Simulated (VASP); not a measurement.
Dy2H:

```xyz
6
Lattice="4.5712 0.0000 0.0000 -2.2856 3.9588 0.0000 0.0000 0.0000 6.7374" Properties=species:S:1:pos:R:3 pbc="T T T"
Dy    0.0000    0.0000    0.0000
Dy    0.0000    0.0000    3.3687
Dy    0.0000    2.6392    5.0530
Dy    2.2856    1.3196    1.6843
H     0.0000    0.0000    1.6843
H     0.0000    0.0000    5.0530
```

The cell was generated, and may not be a known phase.

* Program: VASP 6.6.1
* Task: relaxation of cell and atoms
* Functional: PBE
* Potentials or basis: VASP PAW PBE potentials, release 64 (Dy_3, H), 4f in core
* Cutoff: 500 eV
* k mesh: 4 × 4 × 3
* Occupations: gaussian, width 0.2 eV
* Spin: no spin polarisation

At the start: pressure 20.0 GPa; volume 20.32 Å³/atom.

Question: How do energy, volume and symmetry change on relaxing?

Answer: Over 13 steps the energy falls by 1145.1 meV/atom and the volume is 22.34 Å³/atom (+10.0 %); space group P6_3/mmc (No. 194, to 0.1 Å) before and after.

Step by step:
```
step  energy change (eV)  largest force (eV/Å)  pressure (GPa)  volume (Å³)
   1              0.0000                0.0000           19.97       121.92
   2             -4.3010                0.0000           -5.80       167.64
   3             -4.3375                0.0000           -3.34       156.68
   4             -4.3574                0.0000           -4.56       161.49
   5             -5.0938                0.0000           -3.20       147.64
   6             -5.6938                0.0000           14.71       107.81
   7             -5.9488                0.0000            2.46       126.28
   8             -6.0336                0.0000            5.50       120.13
   9             -6.4261                0.0000            5.98       119.48
  10             -6.4303                0.0000            9.00       117.08
  11             -6.5526                0.0000            7.33       118.30
  12             -6.8374                0.0000            2.10       128.07
  13             -6.8705                0.0000           -0.35       134.06
```

Final structure:
```
Dy H
1.0
     3.74766    0.00000    0.00000
    -1.87383    3.24557    0.00000
     0.00000    0.00000   11.02188
Dy H
4 2
Cartesian
  0.0000 0.0000 0.0000
  0.0000 0.0000 5.5109
  0.0000 2.1637 8.2664
  1.8738 1.0819 2.7555
  0.0000 0.0000 2.7555
  0.0000 0.0000 8.2664
```

Caveat: the k points lie up to 0.48 Å⁻¹ apart in the final cell, too coarse for converged energies and pressures of a metal; a cell axis changed by over 15 % at a fixed basis, so the end point is rough.

Run time: the PBE cell relaxation behind this (6 atoms in its input) took 6.2 min of wall time on one MPI rank of Intel Xeon Platinum 8259CL (Skylake/Cascade Lake). The command was `mpirun -np 1 vasp_std > vasp.out`. The host was shared with other jobs.
